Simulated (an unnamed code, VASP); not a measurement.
BaZn in VASP and in the unnamed code

```xyz
2
Lattice="4.0108 0.0000 0.0000 0.0000 4.0108 0.0000 0.0000 0.0000 4.0108" Properties=species:S:1:pos:R:3 pbc="T T T"
Ba    0.0000    0.0000    0.0000
Zn    2.0054    2.0054    2.0054
```

Alike in both runs: functional BLYP; dispersion D3(BJ); k mesh 8 × 8 × 8; no spin polarisation.

The unnamed code relaxed the structure, and its values are those at the end. VASP's run is a single point on that final structure, the one shown.

```csv
,VASP,unnamed code
version,VASP 6.6.1,unnamed code
potentials or method,"VASP PAW PBE potentials, release 64 (Ba_sv, Zn), cutoff 500 eV","plane waves, PAW"
occupations,"gaussian, width 0.1 eV",gaussian
valence electrons in the cell,22,22
```

|  | VASP | unnamed code | unnamed code less VASP |
| --- | --- | --- | --- |
| pressure (GPa) | 0.5 | 0.0 | -0.43 |

VASP's potentials were made for PBE, not for BLYP.

Spin-orbit coupling is off throughout.

How long it took:

|  | VASP | unnamed code |
| --- | --- | --- |
| wall time | not given | 12 s |
| run on | 1 core | 1 thread |
| processor | Intel Xeon (Emerald Rapids) | Arm Neoverse V1 |
| launch command | `mpirun -np 1 vasp_std > vasp.out` | not recorded |

Each run was timed once on a host shared with other jobs, which can slow it. The unnamed code's time covers its whole relaxation, of 4 steps. The unnamed code was a development build. These times show the scale of the cost.
